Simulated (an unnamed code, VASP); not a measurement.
Two plane-wave programs on BaSr

```
Ba Sr
1.0
     2.38317   -3.29244    0.00000
     2.38317    3.29244    0.00000
     0.00000    0.00000    6.92083
Ba Sr
1 1
Direct
  0.00000 0.00000 0.00000
  0.50000 0.50000 0.50000
```

Change from the starting cell: strain -0.0500 x Voigt [1, 1, 0, 0, 0, 0], atoms carried along.

Alike in both runs: task single point; functional LDA; k mesh 12 × 12 × 8; occupations gaussian, width 0.15 eV; no spin polarisation.

```csv
,VASP,unnamed code
version,VASP 6.6.1,unnamed code
potentials or method,"VASP PAW LDA potentials, release 64 (Ba_sv, Sr_sv)","scalar-relativistic, plane waves, PAW"
plane-wave cutoff (eV),520,420
valence electrons in the cell,20,20
```

```tsv
	VASP	unnamed code	unnamed code less VASP
gap on the k mesh at the Fermi level (eV)	none	none	-
pressure (GPa)	-0.7	-0.7	-0.03
traceless stress, the component that is largest in VASP (GPa)	-0.66	-0.66	+0.007
```

LDA's correlation is that of Perdew and Zunger in VASP and of Perdew and Wang (1992) in the unnamed code. A gap of «none» marks a metal or a gap that the smearing closes.

Spin-orbit coupling is off throughout.
